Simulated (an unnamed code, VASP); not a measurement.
## One calculation of CaCd3N, two programs

```
Ca Cd N
1.0
     4.80284    0.00000    0.00000
     0.00000    4.80284    0.00000
     0.00000    0.00000    4.80284
Ca Cd N
1 3 1
Direct
  0.50000 0.50000 0.50000
  0.50000 0.00000 0.00000
  0.00000 0.50000 0.00000
  0.00000 0.00000 0.50000
  0.00000 0.00000 0.00000
```

Change from the starting cell: species swapped into the LuRu3C type (Pm-3m, No. 221).

Alike in both runs: task relaxation of cell and atoms; functional PBE; k mesh 8 × 8 × 8; occupations gaussian, width 0.1 eV; no spin polarisation.

```csv
,VASP,unnamed code
version,VASP 6.6.1,unnamed code
potentials or method,"VASP PAW PBE potentials, release 64 (Ca_sv, Cd, N)","scalar-relativistic, plane waves, PAW"
plane-wave cutoff (eV),600,420
valence electrons in the cell,51,75
```

```tsv
	VASP	unnamed code	unnamed code less VASP
gap on the k mesh at the Fermi level, each at its own relaxed structure (eV)	none	none	-
relaxed volume (Å³/atom)	22.33	22.22	-0.106
relaxed length of the cell vector where the two differ most in proportion (Å)	4.815	4.808	-0.0076
```

A gap of «none» marks a metal or a gap that the smearing closes. VASP's potentials hold 51 valence electrons a cell and the unnamed code's 75, so a difference there can come from the potentials and not from the codes.

Cost of the runs:

|  | VASP | unnamed code |
| --- | --- | --- |
| wall time | not given | 29 s |
| run on | 1 core | 1 thread |
| processor | Intel Xeon 6975P-C (Granite Rapids) | Intel Xeon Platinum 8259CL (Skylake/Cascade Lake) |
| launch command | `mpirun -np 1 vasp_std > vasp.out` | `dft run input.yaml --threads 1 --pin off --max-ram 2048MiB --backend cpu --events-out ev --progress --plain --runs-dir out` |

Each run was timed once on a host shared with other jobs, which can slow it. The unnamed code's time covers its whole relaxation, of 3 steps. The unnamed code was a development build. These times show the scale of the cost.
